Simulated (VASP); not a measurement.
Input of a VASP 6.6.1 run:

File INCAR:

```
SYSTEM = Nb
PREC     = Accurate       ! precision mode
ENCUT    = 500            ! plane-wave cutoff, eV
EDIFF    = 1E-6           ! SCF threshold, eV
ISMEAR   = -1             ! smearing method
SIGMA    = 0.08           ! smearing width, eV
LREAL    = .False.        ! projectors in reciprocal space
LASPH    = .True.         ! aspherical terms in the spheres
NELM     = 120            ! most SCF steps
ALGO     = Normal         ! electronic algorithm
ISIF     = 2              ! what is computed and relaxed
LWAVE    = .False.        ! write WAVECAR
LCHARG   = .False.        ! write CHGCAR
GGA      = PE             ! functional
NBANDS   = 12             ! bands
GGA_COMPAT= .False.
```

The input KPOINTS:

```
Automatic mesh
0
Gamma
  16 16 16
  0 0 0
```

POSCAR

```
Nb
1.0
   -1.6548802188      1.6548802188      1.6548802188
    1.6548802188     -1.6548802188      1.6548802188
    1.6548802188      1.6548802188     -1.6548802188
Nb
1
Direct
    0.0000000000      0.0000000000      0.0000000000
```

Potentials or basis: VASP PAW PBE potentials, release 64 (Nb_sv).

Command:

```console
$ cat potpaw_PBE.64/Nb_sv/POTCAR > POTCAR
$ mpirun -np 1 vasp_std > vasp.out
```

Problem. Estimate the pressure.

Solution. -0.4 GPa.

Problem. What does it give for the band gap on the k mesh?

Solution. Zero (an odd number of electrons rules out a gap without spin polarisation).

The PBE single point behind this took 12 s of wall time on one MPI rank of Intel Xeon 8481C. The host was shared with other jobs.
